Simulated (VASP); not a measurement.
The system is CuO.

```
Cu O
1.0
     4.17442    0.00000    0.33057
     0.00000    4.15212    0.00000
    -0.41249    0.00000    5.20160
Cu O
4 4
Direct
  0.25000 0.25000 0.00000
  0.25000 0.75000 0.50000
  0.75000 0.75000 0.00000
  0.75000 0.25000 0.50000
  0.50000 0.99996 0.25000
  0.50000 0.00004 0.75000
  0.00000 0.49996 0.25000
  0.00000 0.50004 0.75000
```

Base run:

* Program: VASP 6.6.1
* Functional: PBE
* Potentials or basis: VASP PAW PBE potentials, release 64 (Cu, O)
* Cutoff: 520 eV
* k mesh: 4 × 4 × 3
* Occupations: gaussian, width 0.05 eV
* Spin: collinear spin
* Starting moments: [1.0, -1.0, -1.0, 1.0, 0.0, 0.0, 0.0, 0.0] μB
* Hubbard terms: Cu d U = 4.0 eV

Its results: pressure -2.8 GPa; net moment 0.00 μB per cell; site moments Cu +0.60, -0.60 (each value once); O +0.00, -0.00 (each value once) μB.

**Question.** The run is repeated on the same cell with these changes: moments at the start from [1.0, -1.0, -1.0, 1.0, 0.0, 0.0, 0.0, 0. to [1.0, 1.0, 1.0, 1.0, 0.0, 0.0, 0.0, 0.0]. What comes out?

**Answer.** Pressure -2.7 GPa; net moment 3.91 μB per cell; site moments Cu +0.63; O +0.31 μB.

Caveats: some runs use coarse meshes.

Of two timed runs behind this (PBE+U single point; inputs of 8 atoms), the shorter took 2 min of wall time and the longer 2.1 min, on one MPI rank of Intel Xeon 6975P-C (Granite Rapids). Launch command: `mpirun -np 1 vasp_std > vasp.out`. The hosts were shared with other jobs, which can slow a run.
